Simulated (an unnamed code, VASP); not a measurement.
**CaSe: VASP beside the unnamed code**

```xyz
2
Lattice="0.0000 3.0515 2.9675 3.0515 0.0000 2.9675 3.0515 3.0515 0.0000" Properties=species:S:1:pos:R:3 pbc="T T T"
Ca    0.0000    0.0000    0.0000
Se    3.0515    3.0515    2.9675
```

Change from the starting cell: biaxial_xy strain +2.8%.

Alike in both runs: task single point; functional HSE06; k mesh 6 × 6 × 6; no spin polarisation.

|  | VASP | unnamed code |
| --- | --- | --- |
| version | VASP 6.6.1 | unnamed code |
| potentials or method | VASP PAW PBE potentials, release 64 (Ca_sv, Se) | plane waves, PAW |
| plane-wave cutoff (eV) | 520 | 420 |
| occupations | gaussian, width 0.01 eV | fixed |
| valence electrons in the cell | 16 | 26 |

VASP gave:

| Quantity | Value |
| --- | --- |
| gap on the k mesh at the Fermi level (eV) | 3.12 |
| pressure (GPa) | -2.3 |
| traceless stress, the component that is largest in VASP (GPa) | 1.38 |

Task: What did the unnamed code give for the same quantities?

Result: gap on the k mesh at the Fermi level (eV): 3.11; pressure (GPa): -2.3; traceless stress, the component that is largest in VASP (GPa): 1.37.

VASP's potentials hold 16 valence electrons a cell and the unnamed code's 26, so a difference there can come from the potentials and not from the codes. The unnamed code's warnings: stress exchange threshold loose, stress scf threshold loose.
